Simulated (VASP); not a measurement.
# NdZrS2 in VASP: a series of runs

Runs on NdZrS2. Level: PBE. Tasks: single point, relaxation of cell and atoms.

All numbers are computed with VASP 6.6.1; they aren't measurements. Logs are shortened: lines on timing, memory, paths and dates and some standing lists are left out, and cuts for length are marked.

## 1. The cell of the first run

It takes space group P4/mmm (No. 123, tetragonal). Conventional cell: a = 3.897 Å, b = 3.897 Å, c = 5.501 Å, α = 90.00°, β = 90.00°, γ = 90.00°. Nd (site symmetry 4/mmm) has 6 S at 2.75 to 2.76 Å within 3.6 Å. Within 3.6 Å of Zr (site symmetry 4/mmm) lie 6 S at 2.75 to 2.76 Å. Within 3.6 Å of S (site symmetry 4/mmm) lie 2 Zr at 2.75 Å and 4 Nd at 2.76 Å. S (site symmetry 4/mmm) has 2 Nd at 2.75 Å and 4 Zr at 2.76 Å within 3.6 Å.

The cell was built from a structure type or drawn by symmetry, and may not be a known phase.

## 2. Single point, PBE

Contents of INCAR:

```
  ALGO = Normal
  EDIFF = 1E-6
  ENCUT = 500
  GGA = PE
  GGA_COMPAT = F
  ISIF = 2
  ISMEAR = 0
  LASPH = T
  LCHARG = F
  LMAXMIX = 6
  LREAL = F
  LWAVE = F
  NBANDS = 26
  NELM = 200
  PREC = Accurate
  SIGMA = 0.1
```

Contents of KPOINTS:

```
k-points
0
Gamma
  10 10 8
```

Contents of POSCAR:

```
NdZrS2
1.0
    3.8973527242      0.0000000000      0.0000000000
    0.0000000000      3.8973527242      0.0000000000
    0.0000000000      0.0000000000      5.5009461872
Nd Zr S
1 1 2
Direct
    0.5000000000      0.5000000000      0.5000000000
    0.0000000000      0.0000000000      0.0000000000
    0.0000000000      0.0000000000      0.5000000000
    0.5000000000      0.5000000000      0.0000000000
```

Potentials or basis: VASP PAW PBE potentials, release 64 (Nd_3, Zr_sv, S), 4f in core.

On the command line:

```bash
cat potpaw_PBE.64/Nd_3/POTCAR potpaw_PBE.64/Zr_sv/POTCAR potpaw_PBE.64/S/POTCAR > POTCAR
mpirun -np 1 vasp_std > vasp.out
```

OUTCAR:

```text
EDIFF = 1E-6
   ENCUT = 500
   GGA = PE
   ISIF = 2
   ISMEAR = 0
   LASPH = T
   LREAL = F
   NELM = 200
   PREC = Accurate

 ion  position               nearest neighbor table
   1  0.500  0.500  0.500-   4 2.75   4 2.75   3 2.76   3 2.76   3 2.76   3 2.76
   2  0.000  0.000  0.000-   3 2.75   3 2.75   4 2.76   4 2.76   4 2.76   4 2.76
   3  0.000  0.000  0.500-   2 2.75   2 2.75   1 2.76   1 2.76   1 2.76   1 2.76
   4  0.500  0.500  0.000-   1 2.75   1 2.75   2 2.76   2 2.76   2 2.76   2 2.76

  LATTYP: Found a simple tetragonal cell.
 ALAT       =     3.8973527242
 C/A-ratio  =     1.4114571034

  Lattice vectors:

 A1 = (   3.8973527242,   0.0000000000,   0.0000000000)
 A2 = (   0.0000000000,   3.8973527242,   0.0000000000)
 A3 = (   0.0000000000,   0.0000000000,   5.5009461872)

Analysis of symmetry for initial positions (statically):
=====================================================================
 Subroutine PRICEL returns:
 Original cell was already a primitive cell.

 Routine SETGRP: Setting up the symmetry group for a
 simple tetragonal supercell.

 Subroutine GETGRP returns: Found 16 space group operations
 (whereof 16 operations were pure point group operations)
 out of a pool of 16 trial point group operations.

The static configuration has the point symmetry D_4h.

Analysis of symmetry for dynamics (positions and initial velocities):
=====================================================================
 Subroutine PRICEL returns:
 Original cell was already a primitive cell.

 Routine SETGRP: Setting up the symmetry group for a
 simple tetragonal supercell.

 Subroutine GETGRP returns: Found 16 space group operations
 (whereof 16 operations were pure point group operations)
 out of a pool of 16 trial point group operations.

The dynamic configuration has the point symmetry D_4h.

 Subroutine INISYM returns: Found 16 space group operations
 (whereof 16 operations are pure point group operations),
 and found     1 'primitive' translations

----------------------------------------------------------------------------------------

                                     Primitive cell

  volume of cell :      83.5558

  direct lattice vectors                    reciprocal lattice vectors
     3.897352724  0.000000000  0.000000000     0.256584423  0.000000000  0.000000000
     0.000000000  3.897352724  0.000000000     0.000000000  0.256584423  0.000000000
     0.000000000  0.000000000  5.500946187     0.000000000  0.000000000  0.181786908

  length of vectors
     3.897352724  3.897352724  5.500946187     0.256584423  0.256584423  0.181786908

  position of ions in fractional coordinates (direct lattice)
     0.500000000  0.500000000  0.500000000
     0.000000000  0.000000000  0.000000000
     0.000000000  0.000000000  0.500000000
     0.500000000  0.500000000  0.000000000

  ion indices of the primitive-cell ions
   primitive index   ion index
                 1           1
                 2           2
                 3           3
                 4           4

----------------------------------------------------------------------------------------

 KPOINTS: k-points

Automatic generation of k-mesh.
 Grid dimensions read from file:
 generate k-points for:   10   10    8

 Generating k-lattice:

  Cartesian coordinates                     Fractional coordinates (reciprocal lattice)
     0.025658442  0.000000000  0.000000000     0.100000000  0.000000000  0.000000000
     0.000000000  0.025658442  0.000000000     0.000000000  0.100000000  0.000000000
     0.000000000  0.000000000  0.022723364     0.000000000  0.000000000  0.125000000

  Length of vectors
     0.025658442  0.025658442  0.022723364

  Shift w.r.t. Gamma in fractional coordinates (k-lattice)
     0.000000000  0.000000000  0.000000000

 Subroutine IBZKPT returns following result:
 ===========================================

 Found    105 irreducible k-points:

 Following reciprocal coordinates:
            Coordinates               Weight
  0.000000  0.000000  0.000000      1.000000
  0.100000  0.000000  0.000000      4.000000
  0.200000  0.000000  0.000000      4.000000
  0.300000  0.000000  0.000000      4.000000
  0.400000  0.000000  0.000000      4.000000
  0.500000  0.000000  0.000000      2.000000
[... 16 lines left out ...]
  0.100000  0.000000  0.125000      8.000000
  0.200000  0.000000  0.125000      8.000000
 [... further k-points ...]
   k-points           NKPTS =    105   k-points in BZ     NKDIM =    105   number of bands    NBANDS=     26
   number of dos      NEDOS =    301   number of ions     NIONS =      4
   total plane-waves  NPLWV =  31360
   dimension x,y,z NGX =    28 NGY =   28 NGZ =   40
   dimension x,y,z NGXF=    56 NGYF=   56 NGZF=   80
   ions per type =               1   1   2
   NGX,Y,Z   is equivalent  to a cutoff of  11.94, 11.94, 12.09 a.u.
   NGXF,Y,Z  is equivalent  to a cutoff of  23.89, 23.89, 24.18 a.u.
 SYSTEM =  unknown system
   PREC   = accura    normal or accurate (medium, high low for compatibility)
   ISTART =      0    job   : 0-new  1-cont  2-samecut
   ICHARG =      2    charge: 1-file 2-atom 10-const
   ISPIN  =      1    spin polarized calculation?
   LNONCOLLINEAR =      F non collinear calculations
   LSORBIT =      F    spin-orbit coupling
   LASPH  =      T    aspherical Exc in radial PAW
   ENCUT  =  500.0 eV  36.75 Ry    6.06 a.u.   7.11  7.11 10.03*2*pi/ulx,y,z
   NELM   =    200;   NELMIN=  2; NELMDL= -5     # of ELM steps
   EDIFF  = 0.1E-05   stopping-criterion for ELM
   LREAL  =      F    real-space projection
   EDIFFG = 0.1E-04   stopping-criterion for IOM
   NSW    =      0    number of steps for IOM
   IBRION =     -1    ionic relax: 0-MD 1-quasi-New 2-CG
   NFREE  =      0    steps in history (QN), initial steepest desc. (CG)
   ISIF   =      2    stress and relaxation
   ISYM   =      2    0-nonsym 1-usesym 2-fastsym
   POTIM  = 0.5000    time-step for ionic-motion
   TEBEG  =    0.0;   TEEND  =   0.0 temperature during run
   PSTRESS=    0.0 pullay stress
   NELECT =      35.0000    total number of electrons
   NUPDOWN=      -1.0000    fix difference up-down
   EMIN   =  10.00;   EMAX   =-10.00  energy-range for DOS
   EFERMI =   0.00;   METHOD = LEGACY
   ISMEAR =     0;   SIGMA  =   0.10  broadening in eV -4-tet -1-fermi 0-gaus
   EFERMI_NEDOS =   21; number of points for ismear=-14 and -15
   IALGO  =     38    algorithm
   IMIX   =      4    mixing-type and parameters
     AMIX     =   0.40;   BMIX     =  1.00
     AMIX_MAG =   1.60;   BMIX_MAG =  1.00
  volume/ion in A,a.u.               =      20.89       140.97
  Fermi-wavevector in a.u.,A,eV,Ry     =   1.224913  2.314750 20.414342  1.500412
  Thomas-Fermi vector in A             =   2.359970
   LORBIT       =      0    0 simple, 1 ext, 2 COOP (PROOUT), +10 PAW based schemes
   GGA     = PE    functional components
   LHFCALC =     F    Hartree Fock is set to
   AEXX    =    0.0000 exact exchange contribution
   IVDW    =     0    specifies the selected vdW correction
   LEPSILON=     F    determine dielectric tensor
   LRPA    =     F    only Hartree local field effects (RPA)
 non-spin polarized calculation
 Gauss-broadening in eV      SIGMA  =   0.10
  energy-cutoff  :      500.00
  volume of cell :       83.56
 maximum number of plane-waves:      2138
   NGX = 15   NGY = 15   NGZ = 21

 number of electron      35.0000002 magnetization

 Free energy of the ion-electron system (eV)
  ---------------------------------------------------
  ext. energy  EPLUGINS =         0.00000000
  ---------------------------------------------------
  free energy    TOTEN  =       -27.83888991 eV

  energy without entropy =      -27.82790465  energy(sigma->0) =      -27.83339728

 E-fermi :   8.0035     XC(G=0): -10.7500

 val. band max:        7.9859761944   @ k =   0.0000   0.0000   0.0000
 cond. band min:       8.0067844762   @ k =   0.5000   0.1000   0.1250
 fundamental gap:      0.0208082818
 Fermi energy:         8.0035053470

 k-point     1 :       0.0000    0.0000    0.0000
  band No.  band energies     occupation
      1     -42.2041      2.00000
      2     -30.2132      2.00000
      3     -20.2423      2.00000
      4     -20.2066      2.00000
      5     -20.2066      2.00000
      6     -11.6172      2.00000
[... 18 lines left out ...]
     25      11.2696      0.00000
     26      11.2946      0.00000

 k-point     2 :       0.1000    0.0000    0.0000
  band No.  band energies     occupation
      1     -42.2038      2.00000
      2     -30.2107      2.00000
      3     -20.2415      2.00000
      4     -20.2161      2.00000
      5     -20.2055      2.00000
      6     -11.6132      2.00000
[... 18 lines left out ...]
     25      11.1431      0.00000
     26      11.1751      0.00000

 k-point     3 :       0.2000    0.0000    0.0000
  band No.  band energies     occupation
      1     -42.2027      2.00000
      2     -30.2041      2.00000
      3     -20.2408      2.00000
      4     -20.2393      2.00000
      5     -20.2026      2.00000
      6     -11.6529      2.00000
[... 18 lines left out ...]
     25      10.9006      0.00000
     26      11.3180      0.00000

 k-point     4 :       0.3000    0.0000    0.0000
  band No.  band energies     occupation
      1     -42.2015      2.00000
      2     -30.1960      2.00000
      3     -20.2711      2.00000
      4     -20.2366      2.00000
      5     -20.1989      2.00000
      6     -11.8707      2.00000
[... 18 lines left out ...]
     25      11.3279      0.00000
     26      11.5708      0.00000
[... 496 lines left out ...]
      1     -42.2041      2.00000
      2     -30.2131      2.00000
      3     -20.2431      2.00000
      4     -20.2066      2.00000
      5     -20.2066      2.00000
      6     -11.6455      2.00000
[... 18 lines left out ...]
     25      11.2634      0.00000
     26      11.5001      0.00000

 k-point    23 :       0.1000    0.0000    0.1250
  band No.  band energies     occupation
      1     -42.2037      2.00000
      2     -30.2106      2.00000
      3     -20.2423      2.00000
      4     -20.2161      2.00000
      5     -20.2055      2.00000
      6     -11.6409      2.00000
[... 18 lines left out ...]
     25      11.1540      0.00000
     26      11.1864      0.00000

 k-point    24 :       0.2000    0.0000    0.1250
  band No.  band energies     occupation
      1     -42.2027      2.00000
      2     -30.2040      2.00000
      3     -20.2411      2.00000
      4     -20.2400      2.00000
      5     -20.2025      2.00000
      6     -11.6526      2.00000
[... 18 lines left out ...]
     25      10.9537      0.00000
     26      11.2935      0.00000

 [... further k-points ...]
[... 5 lines left out ...]
  --------------------------------------------------------------------------------------
  -------------------------------------------------------------------------------------
  Total        0.0204038      0.0204038     -0.0033546      0.0000000      0.0000000      0.0000000
  in kB        0.3912410      0.3912410     -0.0643245      0.0000000      0.0000000      0.0000000
  external PRESSURE =       0.2393859 kB  Pullay stress =       0.0000000 kB

 VOLUME and BASIS-vectors are now :
 -----------------------------------------------------------------------------
  energy-cutoff  :      500.00
  volume of cell :       83.56
      direct lattice vectors                 reciprocal lattice vectors
     3.897352724  0.000000000  0.000000000     0.256584423  0.000000000  0.000000000
     0.000000000  3.897352724  0.000000000     0.000000000  0.256584423  0.000000000
     0.000000000  0.000000000  5.500946187     0.000000000  0.000000000  0.181786908

 POSITION                                       TOTAL-FORCE (eV/Angst)
 -----------------------------------------------------------------------------------
      1.94868      1.94868      2.75047         0.000000      0.000000      0.000000
      0.00000      0.00000      0.00000         0.000000      0.000000      0.000000
      0.00000      0.00000      2.75047         0.000000      0.000000      0.000000
      1.94868      1.94868      0.00000         0.000000      0.000000      0.000000
 -----------------------------------------------------------------------------------
    total drift:                               -0.000000      0.000000      0.000000

  FREE ENERGIE OF THE ION-ELECTRON SYSTEM (eV)
  ---------------------------------------------------
  free  energy   TOTEN  =       -27.8388899126 eV

  energy  without entropy=      -27.8279046472  energy(sigma->0) =      -27.83339728
```

It took 97 s on 1 thread of Intel Xeon Platinum 8488C (Sapphire Rapids), shared host; peak memory 0.34 GiB.

What came out:

* Free energy: -27.8389 eV
* Pressure: 0.0 GPa
* Band gap on the k mesh: zero (an odd number of electrons rules out a gap without spin polarisation)

Caveat: spin-orbit coupling is left out, which moves the levels of the heavy elements; the 4f electrons are frozen in the core, so they carry no moment and show no levels; the run has no spin polarisation.

## 3. Single point, PBE, collinear spin

This run uses another cell than the first one, of 20.94 Å³/atom.

Contents of INCAR:

```
ALGO = Normal
EDIFF = 1E-6
ENCUT = 500
GGA = PE
GGA_COMPAT = F
ISIF = 2
ISMEAR = 0
ISPIN = 2
LASPH = T
LCHARG = T
LELF = T
LMAXMIX = 6
LORBIT = 11
LREAL = F
LVHAR = T
LWAVE = F
MAGMOM = 0 1 0 0
NBANDS = 30
NELM = 200
PREC = Accurate
SIGMA = 0.1
```

Contents of KPOINTS:

```
k-points
0
Gamma
  4 4 4
```

Contents of POSCAR:

```
NdZrS2
1.0
    3.9026394871      0.0000000000      0.0000000000
    0.0000000000      3.9026394871      0.0000000000
    0.0000000000      0.0000000000      5.4985259857
Nd Zr S
1 1 2
Direct
    0.5000000000      0.5000000000      0.5000000000
    0.0000000000      0.0000000000      0.0000000000
    0.0000000000      0.0000000000      0.5000000000
    0.5000000000      0.5000000000      0.0000000000
```

Potentials or basis: VASP PAW PBE potentials, release 64 (Nd_3, Zr_sv, S), 4f in core.

On the command line:

```bash
cat potpaw_PBE.64/Nd_3/POTCAR potpaw_PBE.64/Zr_sv/POTCAR potpaw_PBE.64/S/POTCAR > POTCAR
mpirun -np 1 vasp_std > vasp.out
```

OUTCAR:

```text
EDIFF = 1E-6
   ENCUT = 500
   GGA = PE
   ISIF = 2
   ISMEAR = 0
   ISPIN = 2
   LASPH = T
   LORBIT = 11
   LREAL = F
   NELM = 200
   PREC = Accurate

 ion  position               nearest neighbor table
   1  0.500  0.500  0.500-   4 2.75   4 2.75   3 2.76   3 2.76   3 2.76   3 2.76
   2  0.000  0.000  0.000-   3 2.75   3 2.75   4 2.76   4 2.76   4 2.76   4 2.76
   3  0.000  0.000  0.500-   2 2.75   2 2.75   1 2.76   1 2.76   1 2.76   1 2.76
   4  0.500  0.500  0.000-   1 2.75   1 2.75   2 2.76   2 2.76   2 2.76   2 2.76

  LATTYP: Found a simple tetragonal cell.
 ALAT       =     3.9026394871
 C/A-ratio  =     1.4089249094

  Lattice vectors:

 A1 = (   3.9026394871,   0.0000000000,   0.0000000000)
 A2 = (   0.0000000000,   3.9026394871,   0.0000000000)
 A3 = (   0.0000000000,   0.0000000000,   5.4985259857)

Analysis of symmetry for initial positions (statically):
[... 1352 lines left out ...]

  FORCE on cell =-STRESS in cart. coord.  units (eV):
  Direction    XX          YY          ZZ          XY          YZ          ZX
  --------------------------------------------------------------------------------------
  -------------------------------------------------------------------------------------
  Total       -0.1800466     -0.1800466     -0.0227465      0.0000000      0.0000000      0.0000000
  in kB       -3.4445488     -3.4445488     -0.4351728      0.0000000      0.0000000      0.0000000
  external PRESSURE =      -2.4414234 kB  Pullay stress =       0.0000000 kB

 VOLUME and BASIS-vectors are now :
 -----------------------------------------------------------------------------
  energy-cutoff  :      500.00
  volume of cell :       83.75
      direct lattice vectors                 reciprocal lattice vectors
     3.902639487  0.000000000  0.000000000     0.256236837  0.000000000  0.000000000
     0.000000000  3.902639487  0.000000000     0.000000000  0.256236837  0.000000000
     0.000000000  0.000000000  5.498525986     0.000000000  0.000000000  0.181866923

 POSITION                                       TOTAL-FORCE (eV/Angst)
 -----------------------------------------------------------------------------------
      1.95132      1.95132      2.74926         0.000000      0.000000      0.000000
      0.00000      0.00000      0.00000         0.000000      0.000000      0.000000
      0.00000      0.00000      2.74926         0.000000      0.000000      0.000000
      1.95132      1.95132      0.00000         0.000000      0.000000      0.000000
 -----------------------------------------------------------------------------------
    total drift:                               -0.000000      0.000000      0.000000

  FREE ENERGIE OF THE ION-ELECTRON SYSTEM (eV)
  ---------------------------------------------------
  free  energy   TOTEN  =       -27.8591016096 eV

  energy  without entropy=      -27.8470334606  energy(sigma->0) =      -27.85306754

 total charge

# of ion       s       p       d       tot
------------------------------------------
    1        2.083   5.868   1.019   8.970
    2        2.107   5.944   1.630   9.680
    3        1.318   2.466   0.000   3.784
    4        1.314   2.420   0.000   3.734
--------------------------------------------------
tot          6.822  16.698   2.649  26.168

 magnetization (x)

# of ion       s       p       d       tot
------------------------------------------
    1        0.000  -0.000  -0.000  -0.000
    2        0.000   0.000   0.000   0.000
    3        0.000   0.000   0.000   0.000
    4        0.000   0.000   0.000   0.000
--------------------------------------------------
tot          0.000   0.000   0.000   0.000
```

Wall time 45 s (1 thread of Intel Xeon Platinum 8488C (Sapphire Rapids), shared host); peak memory 0.24 GiB.

What came out:

| Item | Value |
| --- | --- |
| Free energy | -27.8591 eV |
| Pressure | -0.2 GPa |
| Net moment | 0.00 μB per cell |
| Valence electrons inside the program's atomic spheres | Nd 8.97; Zr 9.68; S 3.78, 3.73 |

Caveat: the k points lie up to 0.40 Å⁻¹ apart; the magnetic or orbital state may not be the lowest; spin-orbit coupling is left out, which moves the levels of the heavy elements; the 4f electrons are frozen in the core, so they carry no moment and show no levels. With open d or f shells a metallic result of PBE can be an artefact of self-interaction; +U or a hybrid may open a gap.

(Continued in part 2 of 2.)
